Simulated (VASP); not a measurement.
**SnO: single point with HSE06**

SnO:

```
CELL_PARAMETERS angstrom
0.00000 2.70821 2.69955
2.70821 0.00000 2.69955
2.70821 2.70821 0.00000
ATOMIC_POSITIONS crystal
Sn 0.00000 0.00000 0.00000
O 0.25000 0.25000 0.25000
```

This cell differs from its parent crystal: uniaxial z strain -0.3%.

```
Program                            : VASP 6.6.1
Task                               : single point
Functional                         : HSE06
Potentials or basis                : VASP PAW PBE potentials, release 64 (Sn_d, O)
Cutoff                             : 520 eV
k mesh                             : 6 × 6 × 6
Occupations                        : fermi-dirac, width 0.02 eV
Spin                               : no spin polarisation
Dipole correction                  : no
Grid for exact exchange (PRECFOCK) : Normal
Further INCAR settings             : ALGO = Normal; EDIFF = 1e-06; NBANDS = 17
Share of exact exchange            : 0.25
Screening parameter                : 0.2079 1/Å
```

```
Pressure               : 0.6 GPa
Band gap on the k mesh : zero (bands 10 and 11 overlap by 0.18 eV)
```

Levels at points of the mesh, in eV from the Fermi level:
| k point | band 8 | band 9 | band 10 | band 11 | band 12 | band 13 |
| --- | --- | --- | --- | --- | --- | --- |
| (0.00, 0.00, 0.00) | -4.50 | -4.50 | -4.50 | 5.22 | 5.23 | 5.23 |
| (0.50, 0.00, 0.00) | -4.96 | -4.95 | -2.64 | 2.08 | 5.34 | 5.36 |
| (0.50, 0.50, 0.00) | -5.76 | -5.76 | -0.43 | -0.19 | 5.99 | 6.09 |
| (0.50, 0.00, 0.50) | -5.75 | -5.75 | -0.43 | -0.17 | 5.99 | 6.08 |

Run time: 30 min on 4 MPI ranks on Oxide Virtual Turin-like Processor (shared host), peak memory 0.26 GiB a rank.

Caveat: the cell differs from its parent crystal (uniaxial z strain -0.3%); the structure was generated, so it needn't be the stable form of SnO; the PAW data sets were made with another functional, which shifts forces and pressure a little; spin-orbit coupling is left out, which moves the levels of the heavy elements.
